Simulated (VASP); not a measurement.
Crystal: Tl5Ga.

```xyz
6
Lattice="5.6404 0.0000 0.0000 -2.8202 4.8847 0.0000 0.0000 0.0000 7.6922" Properties=species:S:1:pos:R:3 pbc="T T T"
Tl    0.0000    0.0000    2.3377
Tl    0.0000    0.0000    5.3545
Tl    2.8202    0.0000    0.0000
Tl   -1.4101    2.4424    0.0000
Tl    1.4101    2.4424    0.0000
Ga    0.0000    0.0000    0.0000
```

The cell was generated, and may not be a known phase.

- Program: VASP 6.6.1
- Task: relaxation of cell and atoms
- Functional: PBE
- Potentials or basis: VASP PAW PBE potentials, release 64 (Tl_d, Ga_d)
- Cutoff: 600 eV
- k mesh: 6 × 6 × 2
- Occupations: gaussian, width 0.1 eV
- Spin: no spin polarisation

At the start: pressure 14.5 GPa; volume 35.32 Å³/atom.

**Question.** How do energy, volume and symmetry change on relaxing?

**Answer.** Over 9 steps the energy falls by 540.0 meV/atom and the volume is 51.75 Å³/atom (+46.5 %); space group P6/mmm (No. 191, to 0.1 Å) before and after.

Step by step:
| step | energy change (eV) | largest force (eV/Å) | pressure (GPa) | volume (Å³) |
| --- | --- | --- | --- | --- |
| 1 | 0.0000 | 3.7298 | 14.49 | 211.93 |
| 2 | -3.1279 | 0.7381 | -0.63 | 325.81 |
| 3 | -3.1926 | 0.4201 | 0.54 | 297.55 |
| 4 | -3.1983 | 0.5230 | 0.18 | 304.76 |
| 5 | -3.1985 | 0.4943 | 0.27 | 302.68 |
| 6 | -3.2266 | 0.2952 | 0.13 | 306.08 |
| 7 | -3.2368 | 0.0782 | 0.01 | 309.69 |
| 8 | -3.2389 | 0.0484 | 0.00 | 310.05 |
| 9 | -3.2401 | 0.0138 | 0.00 | 310.52 |

Final structure:
```
Tl Ga
1.0
     6.41925    0.00000    0.00000
    -3.20963    5.55924    0.00000
     0.00000    0.00000    8.70143
Tl Ga
5 1
Direct
  0.00000 0.00000 0.31648
  0.00000 0.00000 0.68352
  0.50000 0.00000 0.00000
  0.00000 0.50000 0.00000
  0.50000 0.50000 0.00000
  0.00000 0.00000 0.00000
```

Caveat: the k points lie up to 0.36 Å⁻¹ apart in the final cell, too coarse for converged energies and pressures of a metal; the volume moved by over 15 % at a fixed basis, so the end points are rough.

The PBE cell relaxation behind this (6 atoms in its input) took 22 min of wall time on one MPI rank of Intel Xeon Platinum 8488C (Sapphire Rapids). Command: `mpirun -np 1 vasp_std > vasp.out`. The host was shared, so the time is rough.
